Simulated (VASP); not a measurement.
Crystal: GaP2.

```
Ga P
1.0
     4.18935    0.00000    0.00000
     0.00000    7.92449    0.00000
     0.00000    0.00000    3.42724
Ga P
2 4
Cartesian
  2.0947 0.0000 1.7136
  0.0000 3.9622 0.0000
  0.7505 0.5790 0.0000
  3.4389 7.3455 0.0000
  2.8451 3.3832 1.7136
  1.3442 4.5413 1.7136
```

The cell was generated, and may not be a known phase.

| Quantity | Value |
| --- | --- |
| Program | VASP 6.6.1 |
| Task | relaxation of cell and atoms |
| Functional | PBE |
| Potentials or basis | VASP PAW PBE potentials, release 64 (Ga_d, P) |
| Cutoff | 600 eV |
| k mesh | 4 × 2 × 5 |
| Occupations | gaussian, width 0.2 eV |
| Spin | no spin polarisation |

At the start: pressure 24.6 GPa; volume 18.96 Å³/atom.

Task: How do energy, volume and symmetry change on relaxing?

Result: Over 22 steps the energy falls by 634.9 meV/atom and the volume is 18.46 Å³/atom (-2.6 %); space group Pnnm (No. 58, to 0.1 Å) before and after.

The path:
| step | energy change (eV) | largest force (eV/Å) | pressure (GPa) | volume (Å³) |
| --- | --- | --- | --- | --- |
| 1 | 0.0000 | 4.8283 | 24.64 | 113.78 |
| 2 | -0.0154 | 1.6911 | -10.55 | 167.82 |
| 3 | -2.2418 | 1.2633 | -0.78 | 134.93 |
| 4 | -2.2502 | 1.2226 | -0.17 | 133.99 |
| 5 | -2.2527 | 1.1907 | 0.32 | 133.24 |
| 6 | -2.5574 | 0.4252 | -2.32 | 135.79 |
| 7 | -2.5940 | 0.3999 | -2.98 | 136.88 |
| 8 | -2.8256 | 0.9082 | -1.92 | 130.11 |
| 9 | -3.1730 | 3.4839 | 6.75 | 110.13 |
| 10 | -3.1694 | 2.7741 | 3.76 | 114.56 |
| 11 | -3.1811 | 3.1107 | 5.12 | 112.38 |
| 12 | -3.2178 | 3.0893 | 5.33 | 111.71 |
| 13 | -3.3130 | 3.0404 | 6.10 | 109.68 |
| 14 | -3.3820 | 2.9739 | 8.52 | 105.61 |
| 15 | -3.4813 | 2.5203 | 7.44 | 106.03 |
| 16 | -3.6911 | 1.3459 | 4.53 | 107.30 |
| 17 | -3.7945 | 0.3351 | 0.06 | 109.85 |
| 18 | -3.8014 | 0.1292 | 0.73 | 109.40 |
| 19 | -3.8017 | 0.1038 | 0.90 | 109.30 |
| 20 | -3.8030 | 0.0985 | 0.79 | 109.45 |
| 21 | -3.8062 | 0.0839 | 0.51 | 109.89 |
| 22 | -3.8092 | 0.0625 | -0.04 | 110.78 |

Final structure:
```
Ga P
1.0
     4.96248    0.00000    0.00000
     0.00000    6.14222    0.00000
     0.00000    0.00000    3.63449
Ga P
2 4
Direct
  0.50000 0.00000 0.50000
  0.00000 0.50000 0.00000
  0.16419 0.10612 0.00000
  0.83581 0.89388 0.00000
  0.66419 0.39388 0.50000
  0.33581 0.60612 0.50000
```

Caveat: the k points lie up to 0.51 Å⁻¹ apart in the final cell, too coarse for converged energies and pressures of a metal; a cell axis changed by over 15 % at a fixed basis, so the end point is rough; the relaxation stopped at a loose force limit of 0.08 eV/Å, so its end isn't a converged minimum.

Cost: the PBE cell relaxation behind this (6 atoms in its input) needed 13 min on one MPI rank of Intel Xeon Platinum 8259CL (Skylake/Cascade Lake). Command: `mpirun -np 1 vasp_std > vasp.out`. The host was shared, so the time is rough.
